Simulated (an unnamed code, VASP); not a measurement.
One calculation of ZnInGaO4, two programs

```
CELL_PARAMETERS angstrom
1.71100 0.98785 8.87444
-1.71100 0.98785 8.87444
0.00000 -1.97569 8.87444
ATOMIC_POSITIONS crystal
Zn 0.21881 0.21881 0.21881
In 0.00308 0.00308 0.00308
Ga 0.78705 0.78705 0.78705
O 0.29527 0.29527 0.29527
O 0.71123 0.71123 0.71123
O 0.12103 0.12103 0.12103
O 0.86353 0.86353 0.86353
```

Alike in both runs: task single point; functional PBE; k mesh 8 × 8 × 8; no spin polarisation.

|  | VASP | unnamed code |
| --- | --- | --- |
| version | VASP 6.6.1 | unnamed code |
| potentials or method | VASP PAW PBE potentials, release 64 (Zn, In_d, Ga_d, O) | plane waves, PAW |
| plane-wave cutoff (eV) | 520 | 420 |
| occupations | gaussian, width 0.01 eV | fixed |
| valence electrons in the cell | 62 | 62 |

The unnamed code gave:

```
gap on the k mesh at the Fermi level (eV)                     : 0.87
pressure (GPa)                                                : -8.0
traceless stress, the component that is largest in VASP (GPa) : 0.11
rms of the force components (eV/Å)                            : 0.044
```

Q: Which values does VASP return?

A: gap on the k mesh at the Fermi level (eV): 0.85; pressure (GPa): -7.5; traceless stress, the component that is largest in VASP (GPa): 0.12; rms of the force components (eV/Å): 0.046.

Atom by atom the forces differ by 0.004 eV/Å (rms over components).

Run times:

- unnamed code: 8.3 s of wall time on 2 threads of an Arm Neoverse V2, started by `dft run input.yaml --threads 2 --pin off --max-ram 3686MiB --backend cpu --events-out ev --progress --plain --runs-dir out`.

Each run was timed once on a host shared with other jobs, which can slow it. A time includes anything else that the run computed. The unnamed code was a development build.
